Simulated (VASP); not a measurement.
Write the native input for VASP 6.6.1 that does the following.

- Task: single point
- Functional: LDA
- Potentials or basis: VASP PAW LDA potentials, release 64 (Ga_d, Sb)
- Cutoff: 500 eV
- k mesh: 4 × 4 × 4
- Occupations: gaussian, width 0.02 eV
- Spin: no spin polarisation
- Dipole correction: no
- Further INCAR settings: ALGO = Normal; EDIFF = 1e-06; NBANDS = 22

The structure of GaSb3 lies in POSCAR:

```
GaSb3
1.0
    4.6142855682      0.0000000000      0.0000000000
    0.0000000000      4.6142855682      0.0000000000
    0.0000000000      0.0000000000      4.6142855682
Ga Sb
1 3
Direct
    0.0000000000      0.0000000000      0.0000000000
    0.0000000000      0.5000000000      0.5000000000
    0.5000000000      0.0000000000      0.5000000000
    0.5000000000      0.5000000000      0.0000000000
```

The input as run:

INCAR

```
PREC = Accurate
ENCUT = 500
EDIFF = 1E-6
ISMEAR = 0
SIGMA = 0.02
LREAL = F
LASPH = T
NELM = 120
ALGO = Normal
ISIF = 2
LWAVE = F
LCHARG = T
GGA = CA
LELF = T
LVHAR = T
NBANDS = 22
GGA_COMPAT = F
```

KPOINTS

```
Automatic mesh
0
Gamma
  4 4 4
```

Potentials or basis: VASP PAW LDA potentials, release 64 (Ga_d, Sb).

Launch:

```bash
$ cat potpaw_LDA.64/Ga_d/POTCAR potpaw_LDA.64/Sb/POTCAR > POTCAR
$ mpirun -np 1 vasp_std > vasp.out
```

It gave:

* Pressure: 0.1 GPa
* Band gap on the k mesh: zero (bands 14 and 15 overlap by 5.26 eV)

Caveat: spin-orbit coupling is left out, which moves the levels of the heavy elements.

Wall time 17 s on 1 thread of Intel Xeon 8481C, on a shared host, peak memory 0.18 GiB.
